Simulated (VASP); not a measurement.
# Zr2N (P1) in VASP: notebook

The runs below take Zr2N through single point, with LDA.

All numbers are computed with VASP 6.6.1; they aren't measurements. Logs are shortened: lines on timing, memory, paths and dates and some standing lists are left out, and cuts for length are marked.

**1. The cell of the first run**

The typed cell holds 12 atoms: a = 5.588 Å, b = 5.588 Å, c = 6.829 Å, α = 90.00°, β = 90.00°, γ = 90.00°.

**2. Single point, LDA**

Contents of INCAR:

```
SYSTEM = Zr2N
PREC = Accurate
ENCUT = 520
EDIFF = 1E-6
ISMEAR = -1
SIGMA = 0.3
LREAL = .FALSE.
LASPH = .TRUE.
NELM = 60
ALGO = Normal
ISIF = 2
LWAVE = .FALSE.
LCHARG = .FALSE.
NBANDS = 70
```

Contents of KPOINTS:

```
regular mesh
0
G
  3 3 3
  0 0 0
```

Contents of POSCAR:

```
Zr2N
1.0
    5.5877350000      0.0000000000      0.0000000000
    0.0000000000      5.5877350000      0.0000000000
    0.0000000000      0.0000000000      6.8291300000
Zr N
8 4
Direct
    0.2946811186      0.2766952978      0.0060769088
    0.6737792683      0.7285778585     -0.0062672698
    0.8155182735      0.2125906114      0.2408359484
    0.2062911001      0.7944005934      0.2540440730
    0.3181253227      0.2964707525      0.4975450753
    0.7250701760      0.6983509418      0.4876463034
    0.8229989432      0.1970207964      0.7534048993
    0.1943363456      0.8093082439      0.7694977252
    0.0080891452      0.0279003926      0.0092544731
    0.5021533770      0.4884089886      0.2408945210
   -0.0083933830     -0.0047067372      0.4913510213
    0.5003816394      0.4616897544      0.7648851318
```

Potentials or basis: VASP PAW LDA potentials, release 64 (Zr_sv, N).

On the command line:

```bash
cat potpaw_LDA.64/Zr_sv/POTCAR potpaw_LDA.64/N/POTCAR > POTCAR
mpirun -np 1 vasp_std > vasp.out
```

OUTCAR:

```text
SYSTEM = Zr2N
   PREC = Accurate
   ENCUT = 520
   EDIFF = 1E-6
   ISMEAR = -1
   LREAL = .FALSE.
   LASPH = .TRUE.
   NELM = 60
   ISIF = 2

 ion  position               nearest neighbor table
   1  0.295  0.277  0.006-   9 2.12  12 2.26  10 2.31   8 3.12   3 3.14   7 3.18   4 3.22   2 3.30
                             3 3.34   5 3.36   4 3.39   8 3.43   7 3.45   5 3.48   2 3.72
   2  0.674  0.729  0.994-  10 2.36  12 2.37   9 2.51   8 3.12   4 3.18   7 3.20   3 3.28   1 3.30
                             8 3.32   6 3.39   3 3.43   6 3.47   4 3.49   7 3.49   1 3.72
   3  0.816  0.213  0.241-   9 2.17  11 2.32  10 2.33   1 3.14   4 3.20   6 3.23   2 3.28   5 3.32
                             7 3.33   1 3.34   5 3.34   6 3.37   2 3.43   7 3.50
   4  0.206  0.794  0.254-  11 2.31  10 2.38   9 2.39   6 3.17   2 3.18   3 3.20   1 3.22   5 3.30
                             8 3.31   5 3.32   6 3.35   1 3.39   2 3.49   8 3.52
   5  0.318  0.296  0.498-  12 2.29  10 2.30  11 2.48   6 3.20   4 3.30   7 3.32   3 3.32   4 3.32
                             3 3.34   1 3.36   7 3.36   8 3.37   1 3.48   8 3.48
   6  0.725  0.698  0.488-  11 2.23  10 2.40  12 2.63   4 3.17   5 3.20   3 3.23   8 3.31   4 3.35
                             3 3.37   7 3.37   7 3.38   2 3.39   2 3.47   8 3.59
   7  0.823  0.197  0.753-   9 2.24  11 2.32  12 2.33   8 3.00   1 3.18   2 3.20   5 3.32   3 3.33
                             5 3.36   6 3.37   6 3.38   1 3.45   2 3.49   3 3.50
   8  0.194  0.809  0.769-   9 2.29  11 2.44  12 2.59   7 3.00   2 3.12   1 3.12   4 3.31   6 3.31
                             2 3.32   5 3.37   1 3.43   5 3.48   4 3.52   6 3.59
   9  0.008  0.028  0.009-   1 2.12   3 2.17   7 2.24   8 2.29   4 2.39   2 2.51
  10  0.502  0.488  0.241-   5 2.30   1 2.31   3 2.33   2 2.36   4 2.38   6 2.40
  11  0.992  0.995  0.491-   6 2.23   4 2.31   7 2.32   3 2.32   8 2.44   5 2.48
  12  0.500  0.462  0.765-   1 2.26   5 2.29   7 2.33   2 2.37   8 2.59   6 2.63

  LATTYP: Found a simple tetragonal cell.
 ALAT       =     5.5877350000
 C/A-ratio  =     1.2221642580

  Lattice vectors:

 A1 = (   5.5877350000,   0.0000000000,   0.0000000000)
 A2 = (   0.0000000000,   5.5877350000,   0.0000000000)
 A3 = (   0.0000000000,   0.0000000000,   6.8291300000)

Analysis of symmetry for initial positions (statically):
=====================================================================
 Subroutine PRICEL returns:
 Original cell was already a primitive cell.

 Routine SETGRP: Setting up the symmetry group for a
 simple tetragonal supercell.

 Subroutine GETGRP returns: Found  1 space group operations
 (whereof  1 operations were pure point group operations)
 out of a pool of 16 trial point group operations.

The static configuration has the point symmetry C_1 .

Analysis of symmetry for dynamics (positions and initial velocities):
=====================================================================
 Subroutine PRICEL returns:
 Original cell was already a primitive cell.

 Routine SETGRP: Setting up the symmetry group for a
 simple tetragonal supercell.

 Subroutine GETGRP returns: Found  1 space group operations
 (whereof  1 operations were pure point group operations)
 out of a pool of 16 trial point group operations.

The dynamic configuration has the point symmetry C_1 .

 Subroutine INISYM returns: Found  1 space group operations
 (whereof  1 operations are pure point group operations),
 and found     1 'primitive' translations

----------------------------------------------------------------------------------------

                                     Primitive cell

  volume of cell :     213.2244

  direct lattice vectors                    reciprocal lattice vectors
     5.587735000  0.000000000  0.000000000     0.178963390  0.000000000  0.000000000
     0.000000000  5.587735000  0.000000000     0.000000000  0.178963390  0.000000000
     0.000000000  0.000000000  6.829130000     0.000000000  0.000000000  0.146431537

  length of vectors
     5.587735000  5.587735000  6.829130000     0.178963390  0.178963390  0.146431537

  position of ions in fractional coordinates (direct lattice)
     0.294681119  0.276695298  0.006076909
     0.673779268  0.728577859  0.993732730
     0.815518273  0.212590611  0.240835948
     0.206291100  0.794400593  0.254044073
     0.318125323  0.296470752  0.497545075
     0.725070176  0.698350942  0.487646303
     0.822998943  0.197020796  0.753404899
     0.194336346  0.809308244  0.769497725
     0.008089145  0.027900393  0.009254473
     0.502153377  0.488408989  0.240894521
[... 37 lines left out ...]
     0.000000000  0.000000000  0.000000000

 Subroutine IBZKPT returns following result:
 ===========================================

 Found     14 irreducible k-points:

 Following reciprocal coordinates:
            Coordinates               Weight
  0.000000  0.000000  0.000000      1.000000
  0.333333  0.000000  0.000000      2.000000
  0.000000  0.333333  0.000000      2.000000
  0.333333  0.333333  0.000000      2.000000
 -0.333333  0.333333  0.000000      2.000000
  0.000000  0.000000  0.333333      2.000000
  0.333333  0.000000  0.333333      2.000000
  0.000000  0.333333  0.333333      2.000000
 -0.333333  0.000000  0.333333      2.000000
  0.000000 -0.333333  0.333333      2.000000
  0.333333  0.333333  0.333333      2.000000
 -0.333333  0.333333  0.333333      2.000000
 -0.333333 -0.333333  0.333333      2.000000
  0.333333 -0.333333  0.333333      2.000000
   k-points           NKPTS =     14   k-points in BZ     NKDIM =     14   number of bands    NBANDS=     70
   number of dos      NEDOS =    301   number of ions     NIONS =     12
   total plane-waves  NPLWV =  95256
   dimension x,y,z NGX =    42 NGY =   42 NGZ =   54
   dimension x,y,z NGXF=    84 NGYF=   84 NGZF=  108
   ions per type =               8   4
   NGX,Y,Z   is equivalent  to a cutoff of  12.50, 12.50, 13.15 a.u.
   NGXF,Y,Z  is equivalent  to a cutoff of  24.99, 24.99, 26.29 a.u.
 SYSTEM =  Zr2N
   PREC   = accura    normal or accurate (medium, high low for compatibility)
   ISTART =      0    job   : 0-new  1-cont  2-samecut
   ICHARG =      2    charge: 1-file 2-atom 10-const
   ISPIN  =      1    spin polarized calculation?
   LNONCOLLINEAR =      F non collinear calculations
   LSORBIT =      F    spin-orbit coupling
   LASPH  =      T    aspherical Exc in radial PAW
   ENCUT  =  520.0 eV  38.22 Ry    6.18 a.u.  10.39 10.39 12.70*2*pi/ulx,y,z
   NELM   =     60;   NELMIN=  2; NELMDL= -5     # of ELM steps
   EDIFF  = 0.1E-05   stopping-criterion for ELM
   LREAL  =      F    real-space projection
   EDIFFG = 0.1E-04   stopping-criterion for IOM
   NSW    =      0    number of steps for IOM
   IBRION =     -1    ionic relax: 0-MD 1-quasi-New 2-CG
   NFREE  =      0    steps in history (QN), initial steepest desc. (CG)
   ISIF   =      2    stress and relaxation
   ISYM   =      2    0-nonsym 1-usesym 2-fastsym
   POTIM  = 0.5000    time-step for ionic-motion
   TEBEG  =    0.0;   TEEND  =   0.0 temperature during run
   PSTRESS=    0.0 pullay stress
   NELECT =     116.0000    total number of electrons
   NUPDOWN=      -1.0000    fix difference up-down
   EMIN   =  10.00;   EMAX   =-10.00  energy-range for DOS
   EFERMI =   0.00;   METHOD = LEGACY
   ISMEAR =    -1;   SIGMA  =   0.30  broadening in eV -4-tet -1-fermi 0-gaus
   EFERMI_NEDOS =   21; number of points for ismear=-14 and -15
   IALGO  =     38    algorithm
   IMIX   =      4    mixing-type and parameters
     AMIX     =   0.40;   BMIX     =  1.00
     AMIX_MAG =   1.60;   BMIX_MAG =  1.00
  volume/ion in A,a.u.               =      17.77       119.91
  Fermi-wavevector in a.u.,A,eV,Ry     =   1.336437  2.525500 24.300875  1.786064
  Thomas-Fermi vector in A             =   2.465064
   LORBIT       =      0    0 simple, 1 ext, 2 COOP (PROOUT), +10 PAW based schemes
   GGA     = CA    functional components
   LHFCALC =     F    Hartree Fock is set to
   AEXX    =    0.0000 exact exchange contribution
   IVDW    =     0    specifies the selected vdW correction
   LEPSILON=     F    determine dielectric tensor
   LRPA    =     F    only Hartree local field effects (RPA)
 non-spin polarized calculation
  energy-cutoff  :      520.00
  volume of cell :      213.22
 maximum number of plane-waves:      5821
 NGX is ok and might be reduce to    42
   NGX = 21   NGY = 21   NGZ = 25

 number of electron     116.0000000 magnetization

 Free energy of the ion-electron system (eV)
  ---------------------------------------------------
  ext. energy  EPLUGINS =         0.00000000
  ---------------------------------------------------
  free energy    TOTEN  =      -125.88052994 eV

  energy without entropy =     -123.51640105  energy(sigma->0) =     -124.69846549

 E-fermi :   8.4955     XC(G=0): -11.4558

 val. band max:        8.4303475587   @ k =  -0.3333   0.3333   0.0000
 cond. band min:       8.5021779312   @ k =   0.0000   0.0000   0.3333
 fundamental gap:      0.0718303726
 Fermi energy:         8.4954840262

 k-point     1 :       0.0000    0.0000    0.0000
  band No.  band energies     occupation
      1     -40.2535      2.00000
      2     -40.1942      2.00000
      3     -40.1888      2.00000
      4     -40.1448      2.00000
      5     -40.1068      2.00000
      6     -40.0850      2.00000
[... 1011 lines left out ...]
     69      10.8722      0.00072
     70      11.1259      0.00031

------------------------ aborting loop because EDIFF is reached ----------------------------------------

  FORCE on cell =-STRESS in cart. coord.  units (eV):
  Direction    XX          YY          ZZ          XY          YZ          ZX
  --------------------------------------------------------------------------------------
  -------------------------------------------------------------------------------------
  Total      -20.3389314    -23.3754400    -26.1089309      0.6566740     -0.4132718     -0.5790324
  in kB     -152.8275785   -175.6440304   -196.1835952      4.9342755     -3.1053416     -4.3508733
  external PRESSURE =    -174.8850680 kB  Pullay stress =       0.0000000 kB

 VOLUME and BASIS-vectors are now :
 -----------------------------------------------------------------------------
  energy-cutoff  :      520.00
  volume of cell :      213.22
      direct lattice vectors                 reciprocal lattice vectors
     5.587735000  0.000000000  0.000000000     0.178963390  0.000000000  0.000000000
     0.000000000  5.587735000  0.000000000     0.000000000  0.178963390  0.000000000
     0.000000000  0.000000000  6.829130000     0.000000000  0.000000000  0.146431537

 POSITION                                       TOTAL-FORCE (eV/Angst)
 -----------------------------------------------------------------------------------
      1.64660      1.54610      0.04150         1.910060      1.580987     -0.334065
      3.76490      4.07110      6.78633         0.708492     -0.909922      0.230793
      4.55690      1.18790      1.64470        -0.597043     -0.080883      1.001995
      1.15270      4.43890      1.73490        -0.231032     -0.298332     -0.041289
      1.77760      1.65660      3.39780        -0.427166     -0.130087      0.543354
      4.05150      3.90220      3.33020        -0.776438      0.180205      0.596085
      4.59870      1.10090      5.14510        -1.217878      0.665757     -0.872513
      1.08590      4.52220      5.25500         0.327634     -1.234021     -0.905551
      0.04520      0.15590      0.06320        -0.731063     -1.750837     -0.371039
      2.80590      2.72910      1.64510         0.174272      0.568184      0.442325
      5.54084      5.56143      3.35550         0.635022      0.312197      0.346997
      2.79600      2.57980      5.22350         0.225141      1.096753     -0.637092
 -----------------------------------------------------------------------------------
    total drift:                                0.000042      0.000060     -0.000091

  FREE ENERGIE OF THE ION-ELECTRON SYSTEM (eV)
  ---------------------------------------------------
  free  energy   TOTEN  =      -125.8805299424 eV

  energy  without entropy=     -123.5164010468  energy(sigma->0) =     -124.69846549
```

It took 2.2 min on 1 thread of Intel Xeon 6975P-C (Granite Rapids), shared host; peak memory 0.32 GiB.

What came out:

| Item | Value |
| --- | --- |
| Free energy | -125.8805 eV |
| Pressure | -17.5 GPa |
| Largest force | 2.502 eV/Å |
| Band gap on the k mesh | zero (band 58 reaches 8.81 eV, above the bottom of band 59 at 8.34 eV) |

Forces in eV/Å, atoms in the order of the input:
```
Zr   1.910  1.581 -0.334
Zr   0.708 -0.910  0.231
Zr  -0.597 -0.081  1.002
Zr  -0.231 -0.298 -0.041
Zr  -0.427 -0.130  0.543
Zr  -0.776  0.180  0.596
Zr  -1.218  0.666 -0.873
Zr   0.328 -1.234 -0.906
N   -0.731 -1.751 -0.371
N    0.174  0.568  0.442
N    0.635  0.312  0.347
N    0.225  1.097 -0.637
```

Caveat: the k points lie up to 0.37 Å⁻¹ apart; forces of over 1 eV/Å act on the atoms, so gaps and moduli don't describe the material at rest.

[end of part 1 of 2]
